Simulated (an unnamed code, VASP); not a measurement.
## Two plane-wave programs on Nb3Sn

```
Nb Sn
1.0
     5.22083    0.00000    0.00000
     0.00000    5.22083    0.00000
     0.00000    0.00000    5.22083
Nb Sn
6 2
Direct
  0.25000 0.00000 0.50000
  0.50000 0.75000 0.00000
  0.75000 0.00000 0.50000
  0.50000 0.25000 0.00000
  0.00000 0.50000 0.75000
  0.00000 0.50000 0.25000
  0.00000 0.00000 0.00000
  0.50000 0.50000 0.50000
```

Alike in both runs: functional LDA; k mesh 8 × 8 × 8; occupations gaussian, width 0.1 eV; no spin polarisation.

The unnamed code relaxed the structure, and its values are those at the end. VASP's run is a single point on that final structure, the one shown.

|  | VASP | unnamed code |
| --- | --- | --- |
| version | VASP 6.6.1 | unnamed code |
| potentials or method | VASP PAW LDA potentials, release 64 (Nb_sv, Sn_d) | scalar-relativistic, plane waves, PAW |
| plane-wave cutoff (eV) | 590 | 420 |
| valence electrons in the cell | 106 | 106 |

The unnamed code gave:

* gap on the k mesh at the Fermi level (eV): none
* pressure (GPa): 0.0

Task: Which values does VASP return?

Result: gap on the k mesh at the Fermi level (eV): none; pressure (GPa): 0.1.

LDA's correlation is that of Perdew and Zunger in VASP and of Perdew and Wang (1992) in the unnamed code. A gap of «none» marks a metal or a gap that the smearing closes.

Run times:

- unnamed code: 32 s of wall time on 2 threads of an Intel Xeon 6975P-C (Granite Rapids), started by `dft run input.yaml --threads 2 --pin off --max-ram 5120MiB --backend cpu --events-out ev --progress --plain --runs-dir out`.

Each run was timed once on a shared host, so it is rough. The unnamed code's time covers its whole relaxation, of 6 steps. The unnamed code was a development build. These times show the scale of the cost.
